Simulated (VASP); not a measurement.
The system is Sc.

```
Sc
1.0
     3.30900    0.00000    0.00000
    -1.65450    2.86568    0.00000
     0.00000    0.00000    5.27330
Sc
2
Direct
  0.33333 0.66667 0.25000
  0.66667 0.33333 0.75000
```

Base run:

* Program: VASP 6.6.1
* Functional: r2SCAN
* Potentials or basis: VASP PAW PBE potentials, release 64 (Sc_sv)
* Cutoff: 550 eV
* k mesh: 9 × 9 × 5
* Occupations: methfessel-paxton, width 0.05 eV
* Spin: no spin polarisation

Its results: band gap on the k mesh zero (bands 11 and 12 overlap by 1.16 eV); pressure 0.1 GPa.

The run is repeated on the same cell with these changes: functional from r2SCAN to LDA; potentials or basis from VASP PAW PBE potentials, release 64 (Sc_sv) to VASP PAW LDA potentials, release 64 (Sc_sv); cutoff from 550 eV to 500 eV. What comes out?

Band gap on the k mesh zero (bands 11 and 12 overlap by 1.12 eV); pressure -5.3 GPa.

Caveats: the PAW data sets were made with another functional, which shifts forces and pressure a little (at least some runs); the cell stands under tension (at least some runs).

Wall times with 2 atoms in the input: LDA single point, 16 s on one MPI rank of Intel Xeon (Emerald Rapids); r2SCAN single point, 1.9 min on one MPI rank of Intel Xeon 8481C. Launch command: `mpirun -np 1 vasp_std > vasp.out`. The times give a sense of scale, and aren't a controlled comparison. The hosts were shared, so the times are rough.
